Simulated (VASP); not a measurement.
ZnF2: single point with PBE+D3(BJ)

The system is ZnF2, a sheet with vacuum.

```
Zn F
1.0
     5.52342    0.00000    0.00000
    -2.76171    4.78342    0.00000
     0.00000    0.00000   43.65290
Zn F
2 4
Direct
  0.00000 0.00000 0.19568
  0.00000 0.00000 0.35411
  0.00000 0.00000 0.23518
  0.00000 0.00000 0.15618
  0.00000 0.00000 0.31461
  0.00000 0.00000 0.39361
```

```yaml
Program: VASP 6.6.1
Task: single point
Functional: PBE
Dispersion: D3(BJ)
Potentials_or_basis: VASP PAW PBE potentials, release 64 (Zn, F)
Cutoff: 520 eV
k_mesh: 6 × 6 × 1
Occupations: gaussian, width 0.1 eV
Spin: no spin polarisation
Dipole_correction: yes
Further_INCAR_settings: ALGO = Normal; EDIFF = 1e-06; NBANDS = 35; NELMDL = -8
```

```
Largest force                          : 0.286 eV/Å
Band gap on the k mesh                 : 4.87 eV
Dispersion energy per atom             : -0.016 eV
Ionisation potential of the upper face : 9.54 eV
```

Forces on the atoms (eV/Å):
```
Zn   0.000  0.000 -0.001
Zn   0.000  0.000  0.001
F    0.000  0.000  0.286
F    0.000  0.000 -0.285
F    0.000  0.000 -0.286
F    0.000  0.000  0.285
```

Levels at points of the mesh, in eV from the valence-band top:
```
           k point  band 22  band 23  band 24  band 25  band 26  band 27  band 28  band 29  band 30  band 31
(0.00, 0.00, 0.00)    -0.75    -0.01    -0.01     0.00     0.00     4.87     4.98     8.24     8.76     8.76
(0.50, 0.00, 0.00)    -0.76    -0.03    -0.02    -0.02     0.00     5.66     5.76     6.69     6.71     8.28
```

Run time: 27 min on 1 thread of Intel Xeon 8259CL, on a shared host, peak memory 1.1 GiB.
